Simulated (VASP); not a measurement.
A run of VASP 6.6.1:

The input INCAR:

```
ALGO = Normal
DIPOL = 0.5 0.5 0.396
EDIFF = 1E-6
ENCUT = 400
GGA = PE
GGA_COMPAT = False
IDIPOL = 3
ISIF = 2
ISMEAR = 0
IVDW = 12
LASPH = True
LCHARG = False
LDIPOL = True
LREAL = False
LWAVE = False
NBANDS = 26
NELM = 120
NELMDL = -8
PREC = Accurate
SIGMA = 0.05
```

Contents of KPOINTS:

```
k-points
0
Gamma
  9 9 1
```

File POSCAR:

```
InP
1.0
    4.2027845881      0.0000000000      0.0000000000
   -2.1013922941      3.6397182199      0.0000000000
    0.0000000000      0.0000000000     18.5084778349
In P
2 2
Direct
    0.3333333333      0.6666666667      0.2703754983
    0.6666666667      0.3333333333      0.5493956837
    0.6666666667      0.3333333333      0.2431318253
    1.0000000000      0.0000000000      0.5221520108
```

Potentials or basis: VASP PAW PBE potentials, release 64 (In_d, P).

Launch:

```sh
$ cat potpaw_PBE.64/In_d/POTCAR potpaw_PBE.64/P/POTCAR > POTCAR
$ mpirun -np 1 vasp_std > vasp.out
```

Hardware: 1 thread of Intel(R) Xeon(R) Platinum 8488C (Sapphire Rapids), with other jobs on the host.

Task: Estimate the wall time of this run.

Result: Run time: 80 s on 1 thread of Intel(R) Xeon(R) Platinum 8488C (Sapphire Rapids), with other jobs on the host, peak memory 0.32 GiB. Counts: scf iterations 25, k points 12.
